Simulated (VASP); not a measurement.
Input of a VASP 6.6.1 run:

The input INCAR:

```
SYSTEM = WC4
PREC = Accurate
ENCUT = 600
EDIFF = 1E-6
ISMEAR = 0
SIGMA = 0.1
LREAL = .FALSE.
LASPH = .TRUE.
NELM = 100
ALGO = Normal
ISIF = 3
LWAVE = .FALSE.
LCHARG = .FALSE.
GGA = PE
IBRION = 2
NSW = 100
EDIFFG = -0.01
```

KPOINTS

```
regular mesh
0
G
  12 12 4
  0 0 0
```

File POSCAR:

```
WC4
1.0
    2.5110632489      0.0000000000      0.0000000000
   -1.2555316244      2.1746445641      0.0000000000
    0.0000000000      0.0000000000     14.0077174579
W C
1 4
Direct
    0.0000000000      0.0000000000      0.0000000000
    0.6666666667      0.3333333333      0.3424827808
    0.3333333333      0.6666666667      0.3424827808
    0.3333333333      0.6666666667      0.6575172192
    0.6666666667      0.3333333333      0.6575172192
```

Potentials or basis: VASP PAW PBE potentials, release 64 (W_sv, C).

Command:

```bash
$ cat potpaw_PBE.64/W_sv/POTCAR potpaw_PBE.64/C/POTCAR > POTCAR
$ mpirun -np 1 vasp_std > vasp.out
```

Question: Estimate the relaxed cell.

Answer: a = 2.513 Å, b = 2.513 Å, c = 13.561 Å, α = 90.00°, β = 90.00°, γ = 120.00°.

Question: Predict the relaxed volume.

Answer: 14.83 Å³/atom.

Question: Estimate the space group after relaxing (to 0.1 Å).

Answer: P6/mmm (No. 191).

Question: What does it give for the band gap on the k mesh?

Answer: Zero (bands 15 and 16 overlap by 2.49 eV).

Final structure:
```
W C
1.0
     2.51268    0.00000    0.00000
    -1.25634    2.17604    0.00000
     0.00000    0.00000   13.56104
W C
1 4
Direct
  0.00000 0.00000 0.00000
  0.66667 0.33333 0.34251
  0.33333 0.66667 0.34251
  0.33333 0.66667 0.65749
  0.66667 0.33333 0.65749
```

Caveat: spin-orbit coupling is left out, which moves the levels of the heavy elements.

The PBE cell relaxation behind this (5 atoms in its input) needed 6.7 min (wall time) on one MPI rank of AMD EPYC 9R45 (Zen 5). The host was shared, so the time is rough.
